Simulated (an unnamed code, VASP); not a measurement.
## W in VASP and in the unnamed code

```
W
1.0
     0.00000   -1.98627   -1.98627
     0.00000    1.98627   -1.98627
     3.97254    0.00000    0.00000
W
2
Cartesian
  1.9727 -0.1616 -1.9863
  0.0136 0.1616 0.0000
```

Change from the starting cell: mode 4 frozen in at -0.162 Å and mode 6 at -0.014 Å (largest displacements).

Alike in both runs: task single point; functional LDA; k mesh 16 × 16 × 12; occupations gaussian, width 0.15 eV; no spin polarisation.

```csv
,VASP,unnamed code
version,VASP 6.6.1,unnamed code
potentials or method,"VASP PAW LDA potentials, release 64 (W_sv)","scalar-relativistic, plane waves, PAW"
plane-wave cutoff (eV),520,420
valence electrons in the cell,28,28
```

|  | VASP | unnamed code | unnamed code less VASP |
| --- | --- | --- | --- |
| gap on the k mesh at the Fermi level (eV) | none | none | - |
| pressure (GPa) | 8.2 | 6.3 | -1.95 |
| traceless stress, the component that is largest in VASP (GPa) | -7.01 | -7.02 | -0.012 |
| rms of the force components (eV/Å) | 0.746 | 0.718 | -0.0280 |

LDA's correlation is that of Perdew and Zunger in VASP and of Perdew and Wang (1992) in the unnamed code. Atom by atom the forces differ by 0.028 eV/Å (rms over components). A gap of «none» marks a metal or a gap that the smearing closes.

Spin-orbit coupling is off throughout.

How long it took:

- unnamed code: 5.5 s of wall time on 2 threads of an Intel Xeon 6975P-C (Granite Rapids), started by `dft run input.yaml --threads 2 --pin off --max-ram 4096MiB --backend cpu --events-out ev --progress --plain --runs-dir out`.

Each time is that of a single run on a host shared with other jobs, which can slow it. A time includes anything else that the run computed. The unnamed code was a development build.
